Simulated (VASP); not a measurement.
# InP (F-43m) in VASP: a series of runs, part 2 of 2

VASP 6.6.1.

## (3) Single point, PBE

Contents of INCAR:

```
SYSTEM = InP
PREC = Accurate
ENCUT = 500
EDIFF = 1E-6
ISMEAR = 0
SIGMA = 0.02
LREAL = .FALSE.
LASPH = .TRUE.
NELM = 120
ALGO = Normal
ISIF = 2
LWAVE = .FALSE.
LCHARG = .FALSE.
GGA = PE
NBANDS = 16
GGA_COMPAT = .FALSE.
```

Contents of KPOINTS:

```
Automatic mesh
0
G
  14 14 14
  0 0 0
```

Contents of POSCAR:

```
InP
1.0
    0.0000000000      2.9305000000      2.9305000000
    2.9305000000      0.0000000000      2.9305000000
    2.9305000000      2.9305000000      0.0000000000
In P
1 1
Direct
    0.0000000000      0.0000000000      0.0000000000
    0.2500000000      0.2500000000      0.2500000000
```

Potentials or basis: VASP PAW PBE potentials, release 64 (In_d, P).

Launch:

```console
> cat potpaw_PBE.64/In_d/POTCAR potpaw_PBE.64/P/POTCAR > POTCAR
> mpirun -np 1 vasp_std > vasp.out
```

OUTCAR:

```text
SYSTEM = InP
   PREC = Accurate
   ENCUT = 500
   EDIFF = 1E-6
   ISMEAR = 0
   LREAL = .FALSE.
   LASPH = .TRUE.
   NELM = 120
   ISIF = 2
   GGA = PE

 ion  position               nearest neighbor table
   1  0.000  0.000  0.000-   2 2.54   2 2.54   2 2.54   2 2.54
   2  0.250  0.250  0.250-   1 2.54   1 2.54   1 2.54   1 2.54

  LATTYP: Found a face centered cubic cell.
 ALAT       =     5.8610000000

  Lattice vectors:

 A1 = (   0.0000000000,   2.9305000000,   2.9305000000)
 A2 = (   2.9305000000,   0.0000000000,   2.9305000000)
 A3 = (   2.9305000000,   2.9305000000,   0.0000000000)

Analysis of symmetry for initial positions (statically):
=====================================================================
 Subroutine PRICEL returns:
 Original cell was already a primitive cell.

 Routine SETGRP: Setting up the symmetry group for a
 face centered cubic supercell.

 Subroutine GETGRP returns: Found 24 space group operations
 (whereof 24 operations were pure point group operations)
 out of a pool of 48 trial point group operations.

The static configuration has the point symmetry T_d .

Analysis of symmetry for dynamics (positions and initial velocities):
=====================================================================
 Subroutine PRICEL returns:
 Original cell was already a primitive cell.

 Routine SETGRP: Setting up the symmetry group for a
 face centered cubic supercell.

 Subroutine GETGRP returns: Found 24 space group operations
 (whereof 24 operations were pure point group operations)
 out of a pool of 48 trial point group operations.

The dynamic configuration has the point symmetry T_d .

 Subroutine INISYM returns: Found 24 space group operations
 (whereof 24 operations are pure point group operations),
 and found     1 'primitive' translations
[... 103 lines left out ...]
   POTIM  = 0.5000    time-step for ionic-motion
   TEBEG  =    0.0;   TEEND  =   0.0 temperature during run
   PSTRESS=    0.0 pullay stress
   NELECT =      18.0000    total number of electrons
   NUPDOWN=      -1.0000    fix difference up-down
   EMIN   =  10.00;   EMAX   =-10.00  energy-range for DOS
   EFERMI =   0.00;   METHOD = LEGACY
   ISMEAR =     0;   SIGMA  =   0.02  broadening in eV -4-tet -1-fermi 0-gaus
   EFERMI_NEDOS =   21; number of points for ismear=-14 and -15
   IALGO  =     38    algorithm
   IMIX   =      4    mixing-type and parameters
     AMIX     =   0.40;   BMIX     =  1.00
     AMIX_MAG =   1.60;   BMIX_MAG =  1.00
  volume/ion in A,a.u.               =      25.17       169.83
  Fermi-wavevector in a.u.,A,eV,Ry     =   1.162021  2.195901 18.371846  1.350293
  Thomas-Fermi vector in A             =   2.298587
   LORBIT       =      0    0 simple, 1 ext, 2 COOP (PROOUT), +10 PAW based schemes
   GGA     = PE    functional components
   LHFCALC =     F    Hartree Fock is set to
   AEXX    =    0.0000 exact exchange contribution
   IVDW    =     0    specifies the selected vdW correction
   LEPSILON=     F    determine dielectric tensor
   LRPA    =     F    only Hartree local field effects (RPA)
 non-spin polarized calculation
 Gauss-broadening in eV      SIGMA  =   0.02
  energy-cutoff  :      500.00
  volume of cell :       50.33
 maximum number of plane-waves:      1299
   NGX = 15   NGY = 15   NGZ = 15

 number of electron      18.0000009 magnetization

 Free energy of the ion-electron system (eV)
  ---------------------------------------------------
  ext. energy  EPLUGINS =         0.00000000
  ---------------------------------------------------
  free energy    TOTEN  =        -8.38297166 eV

  energy without entropy =       -8.38297166  energy(sigma->0) =       -8.38297166

 E-fermi :   5.3364     XC(G=0):  -9.2838

 val. band max:        5.1872305932   @ k =   0.0000   0.0000   0.0000
 cond. band min:       5.8998447110   @ k =   0.0000   0.0000   0.0000
 fundamental gap:      0.7126141179
 Fermi energy:         5.3364307912

 k-point     1 :       0.0000    0.0000    0.0000
  band No.  band energies     occupation
      1      -8.9966      2.00000
      2      -8.9966      2.00000
      3      -8.9966      2.00000
      4      -8.8445      2.00000
      5      -8.8445      2.00000
      6      -6.3298      2.00000
[... 433 lines left out ...]
      3      -8.9579      2.00000
      4      -8.8571      2.00000
      5      -8.8316      2.00000
      6      -5.5222      2.00000
[... 8 lines left out ...]
     15      14.8303      0.00000
     16      15.7432      0.00000

 [... further k-points ...]
[... 5 lines left out ...]
  --------------------------------------------------------------------------------------
  -------------------------------------------------------------------------------------
  Total        1.0322830      1.0322830      1.0322830      0.0000000      0.0000000     -0.0000000
  in kB       32.8589884     32.8589884     32.8589884      0.0000000      0.0000000     -0.0000000
  external PRESSURE =      32.8589884 kB  Pullay stress =       0.0000000 kB

 VOLUME and BASIS-vectors are now :
 -----------------------------------------------------------------------------
  energy-cutoff  :      500.00
  volume of cell :       50.33
      direct lattice vectors                 reciprocal lattice vectors
     0.000000000  2.930500000  2.930500000    -0.170619348  0.170619348  0.170619348
     2.930500000  0.000000000  2.930500000     0.170619348 -0.170619348  0.170619348
     2.930500000  2.930500000  0.000000000     0.170619348  0.170619348 -0.170619348

 POSITION                                       TOTAL-FORCE (eV/Angst)
 -----------------------------------------------------------------------------------
      0.00000      0.00000      0.00000         0.000000      0.000000      0.000000
      1.46525      1.46525      1.46525        -0.000000     -0.000000     -0.000000
 -----------------------------------------------------------------------------------
    total drift:                                0.000000      0.000000      0.000000

  FREE ENERGIE OF THE ION-ELECTRON SYSTEM (eV)
  ---------------------------------------------------
  free  energy   TOTEN  =        -8.3829716619 eV

  energy  without entropy=       -8.3829716619  energy(sigma->0) =       -8.38297166
```

OSZICAR:

```text
N       E                     dE             d eps       ncg     rms          rms(c)
DAV:   1     0.110151389975E+03    0.11015E+03   -0.82105E+03  3344   0.122E+03
DAV:   2    -0.151181129672E+01   -0.11166E+03   -0.10676E+03  3696   0.292E+02
DAV:   3    -0.861070552218E+01   -0.70989E+01   -0.70666E+01  4352   0.734E+01
DAV:   4    -0.879546653540E+01   -0.18476E+00   -0.18471E+00  4264   0.128E+01
DAV:   5    -0.880418879600E+01   -0.87223E-02   -0.87221E-02  5016   0.234E+00    0.569E+00
DAV:   6    -0.841103563347E+01    0.39315E+00   -0.62002E-01  5352   0.129E+01    0.342E+00
DAV:   7    -0.838177658669E+01    0.29259E-01   -0.16148E-01  4824   0.320E+00    0.126E+00
DAV:   8    -0.838213114717E+01   -0.35456E-03   -0.15612E-02  4160   0.148E+00    0.334E-01
DAV:   9    -0.838275028356E+01   -0.61914E-03   -0.13179E-03  4272   0.384E-01    0.159E-01
DAV:  10    -0.838289727295E+01   -0.14699E-03   -0.24808E-04  5064   0.209E-01    0.105E-01
DAV:  11    -0.838297214297E+01   -0.74870E-04   -0.11625E-04  3992   0.942E-02    0.434E-02
DAV:  12    -0.838297166192E+01    0.48105E-06   -0.79752E-06  4088   0.291E-02
   1 F= -.83829717E+01 E0= -.83829717E+01  d E =-.835367E-29
```

It took 56 s on 1 thread of Intel Xeon 8481C, shared host; peak memory 0.22 GiB.

Results:

* Free energy: -8.3830 eV
* Pressure: 3.3 GPa
* Band gap on the k mesh: 0.71 eV

Levels at points of the mesh, in eV from the valence-band top:
```tsv
k point	band 5	band 6	band 7	band 8	band 9	band 10	band 11	band 12	band 13	band 14
(0.00, 0.00, 0.00)	-14.03	-11.52	0.00	0.00	0.00	0.71	4.09	4.09	4.09	8.58
(0.50, 0.00, 0.00)	-14.02	-9.79	-5.73	-0.97	-0.97	1.50	4.81	4.81	7.10	9.48
(0.50, 0.50, 0.00)	-14.00	-9.14	-5.75	-2.32	-2.32	1.76	2.27	9.21	9.60	9.60
```

Caveat: the cell stands under pressure; semilocal functionals underestimate gaps, and a narrow one can read as zero; spin-orbit coupling is left out, which moves the levels of the heavy elements.
